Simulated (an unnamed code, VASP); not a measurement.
**Al2InN3 in VASP and in the unnamed code**

Contents of INCAR:

```
SYSTEM = Al2InN3
PREC = Accurate ; ENCUT = 520
EDIFF = 1E-7 ; ISMEAR = 0
SIGMA = 0.02 ; LREAL = .False.
LASPH = .True. ; NELM = 80
ALGO = Normal ; ISIF = 2
LWAVE = .False. ; LCHARG = .False.
GGA = PE ; NBANDS = 46
```

File KPOINTS:

```
Automatic mesh
0
Gamma
  6 6 6
  0 0 0
```

Contents of POSCAR:

```
Al2InN3
1.0
    4.9170037426     -2.8277246663      0.0000000000
    4.9170037426      2.8277246663      0.0000000000
    0.0000000000      0.0000000000      5.4593836199
Al In N
4 2 6
Direct
    0.0084630235      0.3347451089      0.9930200764
    0.6652548911      0.9915369765      0.9930200764
    0.9915369765      0.6652548911      0.4930200764
    0.3347451089      0.0084630235      0.4930200764
    0.3224376887      0.6775623113      0.9935374752
    0.6775623113      0.3224376887      0.4935374752
    0.0358608756      0.3337074041      0.3526657379
    0.6662925959      0.9641391244      0.3526657379
    0.9641391244      0.6662925959      0.8526657379
    0.3337074041      0.0358608756      0.8526657379
    0.2986746886      0.7013253114      0.4030908664
    0.7013253114      0.2986746886      0.9030908664
```

Input for the unnamed code:

```yaml
crystal:
  lattice:
    - [4.9170037426, -2.8277246663, 0.0]
    - [4.9170037426, 2.8277246663, 0.0]
    - [0.0, 0.0, 5.4593836199]
  atoms:
    - { symbol: Al, position: [0.0084630235, 0.3347451089, 0.9930200764] }
    - { symbol: Al, position: [0.6652548911, 0.9915369765, 0.9930200764] }
    - { symbol: Al, position: [0.9915369765, 0.6652548911, 0.4930200764] }
    - { symbol: Al, position: [0.3347451089, 0.0084630235, 0.4930200764] }
    - { symbol: In, position: [0.3224376887, 0.6775623113, 0.9935374752] }
    - { symbol: In, position: [0.6775623113, 0.3224376887, 0.4935374752] }
    - { symbol: "N", position: [0.0358608756, 0.3337074041, 0.3526657379] }
    - { symbol: "N", position: [0.6662925959, 0.9641391244, 0.3526657379] }
    - { symbol: "N", position: [0.9641391244, 0.6662925959, 0.8526657379] }
    - { symbol: "N", position: [0.3337074041, 0.0358608756, 0.8526657379] }
    - { symbol: "N", position: [0.2986746886, 0.7013253114, 0.4030908664] }
    - { symbol: "N", position: [0.7013253114, 0.2986746886, 0.9030908664] }
basis:
  ecutwfc: 420
kpoints:
  mp_grid: { grid: [6, 6, 6] }
  band_path: { path: [VBM, CBM], npoints: 2 }
hamiltonian:
  xc: pbe
scf:
  occupations: { method: gaussian, width: 0.02 }
output:
  forces: true
  stress: true
  eigenvalues: true
checkpoint:
  read: start.run
  write: ck
  compress: false
  write_wavefunctions: false
  write_every: 100000
```

Alike in both runs: task single point; functional PBE; k mesh 6 × 6 × 6; occupations gaussian, width 0.02 eV; no spin polarisation.

|  | VASP | unnamed code |
| --- | --- | --- |
| version | VASP 6.6.1 | unnamed code |
| potentials or method | VASP PAW PBE potentials, release 64 (Al, In_d, N) | scalar-relativistic, plane waves, PAW |
| plane-wave cutoff (eV) | 520 | 420 |
| valence electrons in the cell | 68 | 68 |

The unnamed code gave:

```
gap on the k mesh at the Fermi level (eV)                     : 1.88
least direct gap on the mesh (eV)                             : 1.88
pressure (GPa)                                                : -5.9
traceless stress, the component that is largest in VASP (GPa) : -5.89
rms of the force components (eV/Å)                            : 0.000
```

Task: What did VASP give for the same quantities?

Result: gap on the k mesh at the Fermi level (eV): 1.88; least direct gap on the mesh (eV): 1.88; pressure (GPa): -6.0; traceless stress, the component that is largest in VASP (GPa): -5.93; rms of the force components (eV/Å): 0.011.

Atom by atom the forces differ by 0.011 eV/Å (rms over components).

Cost of the runs:

|  | VASP | unnamed code |
| --- | --- | --- |
| wall time | not given | 49 s |
| run on | 1 core | 2 threads |
| processor | Intel Xeon Platinum 8488C (Sapphire Rapids) | Arm Neoverse V2 |
| launch command | `mpirun -np 1 vasp_std > vasp.out` | `dft run input.yaml --threads 2 --pin off --max-ram 5120MiB --backend cpu --events-out ev --progress --plain --runs-dir out` |

Each time is that of a single run on a shared host, so it is rough. A run may also have computed things that aren't shown. The unnamed code was a development build. These times show the scale of the cost.
